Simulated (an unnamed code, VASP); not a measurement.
W: VASP beside the unnamed code

```xyz
6
Lattice="-2.0300 -2.0300 0.0000 2.0300 -2.0300 0.0000 -0.6768 0.0000 12.1800" Properties=species:S:1:pos:R:3 pbc="T T T"
W     0.0000    0.0000   11.1648
W     0.0000   -2.0300    1.0148
W     0.0000    0.0000    3.0448
W     0.0000   -2.0300    5.0748
W     0.0000    0.0000    7.1048
W     0.0000   -2.0300    9.1348
```

Alike in both runs: task single point; functional PBEsol; k mesh 16 × 16 × 4; occupations gaussian, width 0.15 eV; no spin polarisation.

```csv
,VASP,unnamed code
version,VASP 6.6.1,unnamed code
potentials or method,"VASP PAW PBE potentials, release 64 (W_sv)","scalar-relativistic, plane waves, PAW"
plane-wave cutoff (eV),520,420
valence electrons in the cell,84,84
```

|  | VASP | unnamed code | unnamed code less VASP |
| --- | --- | --- | --- |
| gap on the k mesh at the Fermi level (eV) | none | none | - |
| pressure (GPa) | -9.2 | -9.8 | -0.56 |
| traceless stress, the component that is largest in VASP (GPa) | 3.48 | 3.34 | -0.138 |
| rms of the force components (eV/Å) | 0.648 | 0.627 | -0.0204 |

VASP's potentials were made for PBE, not for PBEsol. Atom by atom the forces differ by 0.025 eV/Å (rms over components). A gap of «none» marks a metal or a gap that the smearing closes.

Spin-orbit coupling is off throughout.

Time and hardware:

- unnamed code: 30 s of wall time on 2 threads of an Arm Neoverse V1, started by `dft run input.yaml --threads 2 --pin off --max-ram 5120MiB --backend cpu --events-out ev --progress --plain --runs-dir out`.

Each time is that of a single run on a host shared with other jobs, which can slow it. A run may also have computed things that aren't shown. The unnamed code was a development build.
